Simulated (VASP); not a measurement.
# W18Se36F (a cell with a defect) in VASP: a series of runs, part 2 of 2

VASP 6.6.1.

**3. Relaxation of the atoms, PBE**

The input, INCAR:

```
SYSTEM = W18Se36F
  PREC = Accurate
  ENCUT = 520
  EDIFF = 1E-6
  ISMEAR = -1
  SIGMA = 0.01
  LREAL = Auto
  LASPH = .TRUE.
  NELM = 80
  ALGO = Normal
  ISIF = 2
  LWAVE = .FALSE.
  LCHARG = .FALSE.
  GGA = PE
  IBRION = 2
  NSW = 90
  EDIFFG = -0.02
  NELECT = 476.0
  LUSENCCL = .FALSE.
```

The input, KPOINTS:

```
Automatic mesh
0
G
  1 1 1
  0 0 0
```

The input, POSCAR:

```
W18Se36F
1.0
    9.7497821400      0.0000000800      0.0000000000
   -4.8748911500      8.4435589800      0.0000000000
    0.0000000000      0.0000000000     12.8261208300
W Se F
18 36 1
Direct
    0.2222222200      0.1111111100      0.7500000000
    0.1111111100      0.2222222200      0.2500000000
    0.2222222200      0.4444444400      0.7500000000
    0.1111111100      0.5555555600      0.2500000000
    0.2222222200      0.7777777800      0.7500000000
    0.1111111100      0.8888888900      0.2500000000
    0.5555555600      0.1111111100      0.7500000000
    0.4444444400      0.2222222200      0.2500000000
    0.5555555600      0.4444444400      0.7500000000
    0.4444444400      0.5555555600      0.2500000000
    0.5555555600      0.7777777800      0.7500000000
    0.4444444400      0.8888888900      0.2500000000
    0.8888888900      0.1111111100      0.7500000000
    0.7777777800      0.2222222200      0.2500000000
    0.8888888900      0.4444444400      0.7500000000
    0.7777777800      0.5555555600      0.2500000000
    0.8888888900      0.7777777800      0.7500000000
    0.7777777800      0.8888888900      0.2500000000
    0.1111111100      0.2222222200      0.8799483400
    0.2222222200      0.1111111100      0.3799483400
    0.1111111100      0.2222222200      0.6200516600
    0.2222222200      0.1111111100      0.1200516600
    0.1111111100      0.5555555600      0.8799483400
    0.2222222200      0.4444444400      0.3799483400
    0.1111111100      0.5555555600      0.6200516600
    0.2222222200      0.4444444400      0.1200516600
    0.1111111100      0.8888888900      0.8799483400
    0.2222222200      0.7777777800      0.3799483400
    0.1111111100      0.8888888900      0.6200516600
    0.2222222200      0.7777777800      0.1200516600
    0.4444444400      0.2222222200      0.8799483400
    0.5555555600      0.1111111100      0.3799483400
    0.4444444400      0.2222222200      0.6200516600
    0.5555555600      0.1111111100      0.1200516600
    0.4444444400      0.5555555600      0.8799483400
    0.5555555600      0.4444444400      0.3799483400
    0.4444444400      0.5555555600      0.6200516600
    0.5555555600      0.4444444400      0.1200516600
    0.4444444400      0.8888888900      0.8799483400
    0.5555555600      0.7777777800      0.3799483400
    0.4444444400      0.8888888900      0.6200516600
    0.5555555600      0.7777777800      0.1200516600
    0.7777777800      0.2222222200      0.8799483400
    0.8888888900      0.1111111100      0.3799483400
    0.7777777800      0.2222222200      0.6200516600
    0.8888888900      0.1111111100      0.1200516600
    0.7777777800      0.5555555600      0.8799483400
    0.8888888900      0.4444444400      0.3799483400
    0.7777777800      0.5555555600      0.6200516600
    0.8888888900      0.4444444400      0.1200516600
    0.7777777800      0.8888888900      0.8799483400
    0.8888888900      0.7777777800      0.3799483400
    0.7777777800      0.8888888900      0.6200516600
    0.8888888900      0.7777777800      0.1200516600
    0.6666670000      0.6666670000      0.0000000000
```

Potentials or basis: VASP PAW PBE potentials, release 64 (W_sv, Se, F).

Command:

```
$ cat potpaw_PBE.64/W_sv/POTCAR potpaw_PBE.64/Se/POTCAR potpaw_PBE.64/F/POTCAR > POTCAR
$ mpirun -np 1 vasp_gam > vasp.out
```

OUTCAR:

```text
SYSTEM = W18Se36F
   PREC = Accurate
   ENCUT = 520
   EDIFF = 1E-6
   ISMEAR = -1
   LREAL = Auto
   LASPH = .TRUE.
   NELM = 80
   ISIF = 2
   GGA = PE
   IBRION = 2
   NSW = 90
   EDIFFG = -0.02
   NELECT = 476.0

 ion  position               nearest neighbor table
   1  0.222  0.111  0.750-  31 2.51  33 2.51  27 2.51  29 2.51  19 2.51  21 2.51  17 3.25  13 3.25
                             3 3.25   5 3.25   9 3.25   7 3.25
   2  0.111  0.222  0.250-  44 2.51  46 2.51  24 2.51  26 2.51  20 2.51  22 2.51  18 3.25   8 3.25
                            14 3.25   6 3.25  10 3.25   4 3.25
   3  0.222  0.444  0.750-  35 2.51  37 2.51  19 2.51  21 2.51  23 2.51  25 2.51  13 3.25  15 3.25
                             1 3.25  11 3.25   9 3.25   5 3.25
   4  0.111  0.556  0.250-  48 2.51  50 2.51  28 2.51  30 2.51  24 2.51  26 2.51  12 3.25  10 3.25
                            16 3.25   6 3.25  14 3.25   2 3.25
   5  0.222  0.778  0.750-  39 2.51  41 2.51  23 2.51  25 2.51  27 2.51  29 2.51  17 3.25   1 3.25
                            15 3.25   7 3.25  11 3.25   3 3.25
   6  0.111  0.889  0.250-  52 2.51  54 2.51  20 2.51  22 2.51  28 2.51  30 2.51   8 3.25  16 3.25
                            12 3.25  18 3.25   4 3.25   2 3.25
   7  0.556  0.111  0.750-  43 2.51  45 2.51  39 2.51  41 2.51  31 2.51  33 2.51  15 3.25  13 3.25
                             9 3.25  11 3.25   5 3.25   1 3.25
   8  0.444  0.222  0.250-  20 2.51  22 2.51  36 2.51  38 2.51  32 2.51  34 2.51   6 3.25   2 3.25
                            12 3.25  16 3.25  14 3.25  10 3.25
   9  0.556  0.444  0.750-  47 2.51  49 2.51  31 2.51  33 2.51  35 2.51  37 2.51  15 3.25   7 3.25
[... 53 lines left out ...]
  53  0.778  0.889  0.620-  11 2.51  13 2.51  17 2.51
[... 540 lines left out ...]

 number of electron     476.0000005 magnetization

------------------------ aborting loop because EDIFF is reached ----------------------------------------
[... 173 lines left out ...]
--------------------------------------- Ionic step       20  -------------------------------------------

 number of electron     476.0000005 magnetization

 Free energy of the ion-electron system (eV)
  ---------------------------------------------------
  ext. energy  EPLUGINS =         0.00000000
  ---------------------------------------------------
  free energy    TOTEN  =      -381.28400674 eV

  energy without entropy =     -381.28400674  energy(sigma->0) =     -381.28400674

 E-fermi :   7.0399     XC(G=0): -11.0142

 val. band max:        6.7902578284   @ k =   0.0000   0.0000   0.0000
 cond. band min:       8.2509281515   @ k =   0.0000   0.0000   0.0000
 fundamental gap:      1.4606703231
 Fermi energy:         7.0399382004

 k-point     1 :       0.0000    0.0000    0.0000
  band No.  band energies     occupation
      1     -67.4263      2.00000
      2     -67.4263      2.00000
      3     -67.4207      2.00000
      4     -67.4207      2.00000
      5     -67.4207      2.00000
      6     -67.4207      2.00000
[... 242 lines left out ...]
    249       8.4714      0.00000
    250       8.6921      0.00000
 [bands above 250 left out]

------------------------ aborting loop because EDIFF is reached ----------------------------------------

  FORCE on cell =-STRESS in cart. coord.  units (eV):
  Direction    XX          YY          ZZ          XY          YZ          ZX
  --------------------------------------------------------------------------------------
  -------------------------------------------------------------------------------------
  Total       69.6925236     69.6925237     61.4400041     -0.0000001      0.0000000      0.0000000
  in kB      105.7501498    105.7501499     93.2279290     -0.0000001      0.0000000      0.0000000
  external PRESSURE =     101.5760763 kB  Pullay stress =       0.0000000 kB
[... 70 lines left out ...]
  FREE ENERGIE OF THE ION-ELECTRON SYSTEM (eV)
  ---------------------------------------------------
  free  energy   TOTEN  =      -381.2840067445 eV

  energy  without entropy=     -381.2840067445  energy(sigma->0) =     -381.28400674

 reached required accuracy - stopping structural energy minimisation
```

OSZICAR:

```text
N       E                     dE             d eps       ncg     rms          rms(c)
DAV:   1     0.695769749272E+04    0.69577E+04   -0.27401E+05   626   0.176E+03
DAV:   2     0.431728713721E+03   -0.65260E+04   -0.63228E+04   666   0.498E+02
DAV:   3    -0.338717316980E+03   -0.77045E+03   -0.71749E+03   695   0.157E+02
[... 193 lines left out ...]
DAV:   2    -0.381284005879E+03   -0.34035E-03   -0.38603E-03   636   0.126E-01    0.310E-02
DAV:   3    -0.381284005423E+03    0.45565E-06   -0.85441E-05   679   0.201E-02    0.204E-02
DAV:   4    -0.381284005368E+03    0.55032E-07   -0.12823E-05   668   0.800E-03    0.952E-03
DAV:   5    -0.381284006457E+03   -0.10888E-05   -0.48991E-06   567   0.614E-03    0.414E-03
DAV:   6    -0.381284006744E+03   -0.28758E-06   -0.10822E-06   404   0.385E-03
  20 F= -.38128401E+03 E0= -.38128401E+03  d E =-.385847E-03
```

Wall time 29 min (1 × NVIDIA H100 80GB with 1 thread of Intel Xeon Platinum 8481C at 2.70GHz (Sapphire Rapids), shared host); peak memory 1.8 GiB.

What came out:

```
Free energy                  : -381.2840 eV
Energy gained by relaxing    : 4.5 meV/atom
Ionic steps                  : 20
Largest force after relaxing : 0.013 eV/Å
```

Forces on the atoms (eV/Å):
```
W   -0.001  0.000 -0.011
W    0.001  0.000  0.011
W    0.003  0.002 -0.009
W    0.000  0.001  0.011
W    0.000 -0.001 -0.011
W   -0.003 -0.002  0.009
W    0.001  0.000 -0.011
W    0.000  0.004  0.009
W    0.000  0.006 -0.009
W    0.006  0.003  0.009
W    0.006 -0.003 -0.009
W    0.003 -0.002  0.009
W    0.000 -0.004 -0.009
W   -0.001  0.000  0.011
W   -0.003  0.002 -0.009
W   -0.006  0.003  0.009
W   -0.006 -0.003 -0.009
W    0.000 -0.006  0.009
Se   0.000  0.000 -0.002
Se   0.000  0.000 -0.013
Se   0.000  0.000  0.013
Se   0.000  0.000  0.002
Se   0.000  0.000 -0.002
Se   0.008  0.005 -0.004
Se   0.000  0.000  0.013
Se  -0.003 -0.001 -0.008
Se   0.003  0.001  0.008
Se   0.000  0.000 -0.013
Se  -0.008 -0.005  0.004
Se   0.000  0.000  0.002
Se   0.000 -0.003  0.008
Se   0.000  0.000 -0.013
Se   0.000  0.009  0.004
Se   0.000  0.000  0.002
Se   0.008  0.005  0.008
Se   0.000 -0.004  0.005
Se  -0.003 -0.002 -0.005
Se   0.000  0.010 -0.008
Se  -0.003  0.001  0.008
Se  -0.003  0.002  0.005
Se   0.008 -0.005  0.004
Se   0.008 -0.005 -0.008
Se   0.000  0.000 -0.002
Se   0.000 -0.009 -0.004
Se   0.000  0.000  0.013
Se   0.000  0.003 -0.008
Se  -0.008  0.005  0.008
Se  -0.008  0.005 -0.004
Se   0.003 -0.002 -0.005
Se   0.003 -0.001 -0.008
Se   0.000 -0.010  0.008
Se   0.003  0.002  0.005
Se   0.000  0.004 -0.005
Se  -0.008 -0.005 -0.008
F    0.000  0.000  0.000
```

The path:
| step | energy change (eV) | largest force (eV/Å) | pressure (GPa) |
| --- | --- | --- | --- |
| 1 | 0.0000 | 0.6434 | 11.25 |
| 2 | -0.1435 | 0.2799 | 10.35 |
| 3 | -0.1465 | 0.3102 | 10.21 |
| 4 | -0.1845 | 0.1541 | 9.99 |
| 5 | -0.1849 | 0.1565 | 9.97 |
| 6 | -0.2076 | 0.1592 | 10.10 |
| 7 | -0.2136 | 0.2090 | 10.22 |
| 8 | -0.2232 | 0.1561 | 10.27 |
| 9 | -0.2237 | 0.1271 | 10.26 |
| 10 | -0.2306 | 0.0867 | 10.17 |
| 11 | -0.2347 | 0.0760 | 10.02 |
| 12 | -0.2390 | 0.0455 | 10.10 |
| 13 | -0.2391 | 0.0539 | 10.12 |
| 14 | -0.2420 | 0.0403 | 10.21 |
| 15 | -0.2421 | 0.0506 | 10.23 |
| 16 | -0.2446 | 0.0310 | 10.20 |
| 17 | -0.2452 | 0.0334 | 10.19 |
| 18 | -0.2452 | 0.0284 | 10.19 |
| 19 | -0.2454 | 0.0331 | 10.14 |
| 20 | -0.2456 | 0.0126 | 10.16 |

Final structure:
```
W Se F
1.0
     9.74978    0.00000    0.00000
    -4.87489    8.44356    0.00000
     0.00000    0.00000   12.82612
W Se F
18 36 1
Cartesian
  1.6300 0.9352 9.5956
  -0.0051 1.8793 3.2305
  -0.0126 3.7454 9.5473
  -1.6250 4.6850 3.2305
  -1.6250 6.5731 9.5956
  -3.2373 7.5127 3.2788
  4.8698 0.9352 9.5956
  3.2499 1.8618 3.2788
  3.2499 3.7546 9.5959
  1.6266 4.6918 3.2303
  1.6266 6.5663 9.5959
  -0.0126 7.5127 3.2788
  8.1248 0.9527 9.5473
  6.5049 1.8793 3.2305
  6.5124 3.7454 9.5473
  4.8733 4.6918 3.2303
  4.8733 6.5663 9.5959
  3.2499 7.5035 3.2303
  -0.0103 1.8823 11.2492
  1.6061 0.9491 4.9422
  0.0189 1.8654 7.8840
  1.6352 0.9322 1.5769
  -1.6250 4.6790 11.2492
  -0.0015 3.7518 4.9086
  -1.6250 4.7127 7.8840
  0.0036 3.7548 1.5468
  -3.2535 7.5033 11.2793
  -1.6250 6.5454 4.9422
  -3.2484 7.5063 7.9175
  -1.6250 6.5791 1.5769
  3.2499 1.8805 11.2793
  4.8938 0.9491 4.9422
  3.2499 1.8746 7.9175
  4.8646 0.9322 1.5769
  1.5811 4.6656 11.2413
  3.2499 3.7624 4.9190
  1.6333 4.6957 7.9071
  3.2499 3.7021 1.5848
  0.0036 7.5033 11.2793
  1.6333 6.5624 4.9190
  -0.0015 7.5063 7.9175
  1.5811 6.5925 1.5848
  6.5101 1.8823 11.2492
  8.1248 0.9399 4.9086
  6.4810 1.8654 7.8840
  8.1248 0.9341 1.5468
  4.9187 4.6656 11.2413
  6.5014 3.7518 4.9086
  4.8665 4.6957 7.9071
  6.4963 3.7548 1.5468
  3.2499 7.5560 11.2413
  4.8665 6.5624 4.9190
  3.2499 7.4957 7.9071
  4.9187 6.5925 1.5848
  3.2499 5.6290 0.0000
```

Levels at points of the mesh, in eV from the Fermi level:
```tsv
k point	band 234	band 235	band 236	band 237	band 238	band 239	band 240	band 241	band 242	band 243
(0.00, 0.00, 0.00)	-0.71	-0.69	-0.40	-0.39	-0.25	1.21	1.21	1.21	1.21	1.24
```

Caveat: the k points lie up to 0.74 Å⁻¹ apart; the cell carries a net charge on a neutralising background, which shifts energy and pressure; the cell is charged against a uniform background, so pressure and absolute levels hang on convention; spin-orbit coupling is left out, which moves the levels of the heavy elements.

**4. Relaxation of the atoms, PBE**

The input, INCAR:

```
ALGO     = Normal         # electronic algorithm
EDIFF    = 1E-7           # SCF threshold, eV
EDIFFG   = -0.02          # ionic threshold
ENCUT    = 520            # plane-wave cutoff, eV
GGA      = PE             # functional
IBRION   = 2              # ionic algorithm
ISIF     = 2              # what is computed and relaxed
ISMEAR   = -1             # smearing method
LASPH    = True           # aspherical terms in the spheres
LCHARG   = False          # write CHGCAR
LREAL    = Auto         
LUSENCCL = False        
LWAVE    = False          # write WAVECAR
NELECT   = 476.0        
NELM     = 60             # most SCF steps
NSW      = 90             # ionic steps
PREC     = Accurate       # precision mode
SIGMA    = 0.01           # smearing width, eV
```

The input, KPOINTS:

```
k-points
0
Gamma
  1 1 1
```

The input, POSCAR:

```
W18Se36F
1.0
    9.7497821400      0.0000000800      0.0000000000
   -4.8748911500      8.4435589800      0.0000000000
    0.0000000000      0.0000000000     12.8261208300
W Se F
18 36 1
Direct
    0.2226161000      0.1107428600      0.7478615100
    0.1107145700      0.2225767200      0.2521383400
    0.2206695000      0.4436409000      0.7441792200
    0.1107109200      0.5548331800      0.2521318800
    0.2226286600      0.7784953700      0.7478670700
    0.1126634500      0.8896845300      0.2558274400
    0.5548882900      0.1107511000      0.7478674100
    0.4436055600      0.2206330400      0.2558152300
    0.5557709100      0.4447979000      0.7479061900
    0.4447529800      0.5557280200      0.2520861500
    0.5557762700      0.7776113300      0.7479003000
    0.4436033800      0.8896876100      0.2558139100
    0.8897333400      0.1127071300      0.7441806300
    0.7784420800      0.2225840800      0.2521344500
    0.8897242400      0.4436519200      0.7441899400
    0.7775651500      0.5557370500      0.2520905400
    0.8885851500      0.7776086000      0.7479049100
    0.7775671700      0.8885484800      0.2520935500
    0.1104770900      0.2228976800      0.8766042400
    0.2209184100      0.1123826300      0.3852145600
    0.1124249900      0.2209525100      0.6147836800
    0.2228537700      0.1104241500      0.1233937800
    0.1104839300      0.5541989600      0.8766101500
    0.2221107900      0.4444026800      0.3827333400
    0.1124153200      0.5580833300      0.6147957600
    0.2222222200      0.4444444400      0.1200516600
    0.1106573100      0.8886377900      0.8789632100
    0.2209174500      0.7752346100      0.3852098500
    0.1112389900      0.8889237500      0.6172602100
    0.2228537400      0.7791285200      0.1233904100
    0.4444444400      0.2222222200      0.8799483400
    0.5580329100      0.1123796800      0.3852151500
    0.4444505500      0.2221415800      0.6172695300
    0.5541488900      0.1104321300      0.1233882500
    0.4444444400      0.5555555600      0.8799483400
    0.5560696200      0.4455603200      0.3836128900
    0.4455949100      0.5561070900      0.6163808900
    0.5555555600      0.4444444400      0.1200516600
    0.4447462600      0.8886430200      0.8789659800
    0.5560647600      0.7772194200      0.3836072500
    0.4444417600      0.8889323600      0.6172556300
    0.5555555600      0.7777777800      0.1200516600
    0.7791821800      0.2228982600      0.8766130700
    0.8888884100      0.1112010200      0.3827359800
    0.7752948500      0.2209635600      0.6147923700
    0.8885982500      0.1106215500      0.1210346900
    0.7777777800      0.5555555600      0.8799483400
    0.8888860200      0.4444096900      0.3827341100
    0.7772608700      0.5561137400      0.6163874800
    0.8885976100      0.4446943800      0.1210298200
    0.7807370100      0.8947175700      0.8760774300
    0.8877321200      0.7772214900      0.3836163600
    0.7772718800      0.8877836600      0.6163780900
    0.8946783700      0.7807001900      0.1239223400
    0.3333340000      0.3333340000      0.0000000000
```

Command:

```
$ cat potpaw_PBE.64/W_sv/POTCAR potpaw_PBE.64/Se/POTCAR potpaw_PBE.64/F/POTCAR > POTCAR
$ mpirun -np 1 vasp_gam > vasp.out
```

It took 24 min on 1 × NVIDIA H100 80GB with 1 thread of Intel Xeon Platinum 8481C at 2.70GHz (Sapphire Rapids), shared host; peak memory 1.8 GiB.

Results (log left out):

```yaml
Free_energy: -381.2841 eV
Energy_gained_by_relaxing: 5.1 meV/atom
Ionic_steps: 18
Largest_force_after_relaxing: 0.014 eV/Å
```

Forces on the atoms (eV/Å):
```
W    0.001  0.000 -0.002
W    0.000  0.000  0.001
W   -0.001  0.000 -0.003
W    0.000  0.000 -0.002
W   -0.001  0.001 -0.001
W   -0.001 -0.001 -0.003
W   -0.001  0.000  0.002
W    0.001 -0.001  0.003
W    0.000  0.001  0.000
W    0.001  0.000  0.000
W    0.000  0.000 -0.001
W    0.001  0.000  0.002
W   -0.001 -0.002  0.003
W    0.001  0.000  0.000
W    0.001  0.001 -0.003
W    0.000  0.000  0.000
W   -0.001 -0.001 -0.002
W    0.000 -0.001  0.002
Se  -0.003 -0.001 -0.003
Se  -0.001 -0.004 -0.004
Se  -0.003 -0.003  0.003
Se   0.001 -0.003  0.002
Se  -0.002  0.000 -0.002
Se  -0.004 -0.001 -0.004
Se  -0.001  0.001  0.001
Se  -0.002  0.001  0.003
Se   0.000 -0.001 -0.001
Se  -0.002  0.000 -0.003
Se   0.001  0.000  0.001
Se   0.000  0.001  0.000
Se   0.001  0.000 -0.004
Se   0.001  0.000  0.000
Se   0.001 -0.004  0.004
Se   0.002 -0.001  0.003
Se   0.001  0.004 -0.004
Se   0.003  0.001 -0.001
Se  -0.001  0.003  0.001
Se   0.002  0.002  0.005
Se   0.000  0.000 -0.001
Se   0.001 -0.001  0.000
Se  -0.002  0.001  0.001
Se   0.000  0.000  0.001
Se   0.001  0.000  0.000
Se   0.000  0.001 -0.002
Se   0.001 -0.002  0.002
Se   0.000  0.000  0.001
Se  -0.001  0.000  0.000
Se   0.002 -0.001 -0.001
Se  -0.002  0.001  0.001
Se  -0.001  0.000  0.001
Se  -0.002 -0.002 -0.002
Se   0.001  0.001 -0.001
Se   0.000  0.001  0.001
Se   0.000 -0.002  0.002
F    0.007  0.012  0.000
```

Step by step:
```tsv
step	energy change (eV)	largest force (eV/Å)	pressure (GPa)
1	0.0000	1.0329	10.03
2	-0.1699	0.5150	10.29
3	-0.1803	0.3396	10.23
4	-0.2366	0.2364	10.29
5	-0.2379	0.2666	10.30
6	-0.2607	0.1603	10.21
7	-0.2608	0.1657	10.21
8	-0.2727	0.0664	10.12
9	-0.2745	0.0880	10.07
10	-0.2779	0.0485	10.13
11	-0.2780	0.0605	10.13
12	-0.2796	0.0315	10.18
13	-0.2796	0.0310	10.19
14	-0.2799	0.0277	10.17
15	-0.2799	0.0288	10.17
16	-0.2800	0.0221	10.15
17	-0.2800	0.0227	10.15
18	-0.2801	0.0139	10.15
```

Levels at points of the mesh, in eV from the Fermi level:
| k point | band 235 | band 236 | band 237 | band 238 | band 239 | band 240 | band 241 | band 242 |
| --- | --- | --- | --- | --- | --- | --- | --- | --- |
| (0.00, 0.00, 0.00) | -0.69 | -0.40 | -0.39 | -0.25 | 1.21 | 1.21 | 1.21 | 1.21 |

Caveat: the k points lie up to 0.74 Å⁻¹ apart; the cell carries a net charge on a neutralising background, which shifts energy and pressure; the cell is charged against a uniform background, so pressure and absolute levels hang on convention; spin-orbit coupling is left out, which moves the levels of the heavy elements.
